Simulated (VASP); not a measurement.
## ZnO2: single point with PBEsol

The system is ZnO2.

```xyz
12
Lattice="4.9631 0.3096 0.3096 0.3096 4.9631 0.3096 0.3096 0.3096 4.9631" Properties=species:S:1:pos:R:3 pbc="T T T"
Zn    0.3096    2.6364    2.6364
Zn    2.6364    2.6364    0.3096
Zn    2.6364    0.3096    2.6364
Zn    0.0000    0.0000    0.0000
O     2.3567    0.8447    4.6835
O     0.8447    4.6835    2.3567
O     4.6835    2.3567    0.8447
O     3.2799    3.2799    3.2799
O     2.3025    2.3025    2.3025
O     0.8989    3.2257    4.7377
O     4.7377    0.8989    3.2257
O     3.2257    4.7377    0.8989
```

```yaml
Program: VASP 6.6.1
Task: single point
Functional: PBEsol
Potentials_or_basis: VASP PAW PBE potentials, release 64 (Zn, O)
Cutoff: 600 eV
k_mesh: 6 × 6 × 6
Occupations: gaussian, width 0.05 eV
Spin: no spin polarisation
```

* Pressure: -4.8 GPa
* Largest force: 1.025 eV/Å
* Band gap on the k mesh: zero (bands 48 and 49 overlap by 0.22 eV)

Forces on the atoms (eV/Å):
```
Zn   0.000  0.000  0.000
Zn   0.000  0.000  0.000
Zn   0.000  0.000  0.000
Zn   0.000  0.000  0.000
O   -0.471  0.727 -0.548
O    0.727 -0.548 -0.471
O   -0.548 -0.471  0.727
O   -0.571 -0.571 -0.571
O    0.571  0.571  0.571
O    0.548  0.471 -0.727
O   -0.727  0.548  0.471
O    0.471 -0.727  0.548
```

Stress tensor (GPa, compression positive):
```
 -4.78 -10.00 -10.00
-10.00  -4.78 -10.00
-10.00 -10.00  -4.78
```

Levels at points of the mesh, in eV from the Fermi level:
```csv
k point,band 45,band 46,band 47,band 48,band 49,band 50,band 51,band 52
"(0.00, 0.00, 0.00)",-0.51,-0.43,0.07,0.07,0.25,2.25,3.86,3.86
"(0.50, 0.00, 0.00)",-1.36,-1.06,-0.45,-0.02,0.10,2.65,3.18,3.98
"(0.50, 0.50, 0.00)",-1.30,-1.20,-1.05,-0.96,0.24,3.13,3.17,3.59
"(0.50, 0.50, 0.50)",-1.88,-1.65,-1.35,-1.35,0.65,3.48,4.29,4.29
```

Run time: 7.7 min on 1 thread of Oxide Virtual Turin-like Processor, on a shared host, peak memory 0.36 GiB.

Caveat: the cell stands under tension; semilocal functionals underestimate gaps, and a narrow one can read as zero; the PAW data sets were made with another functional, which shifts forces and pressure a little.
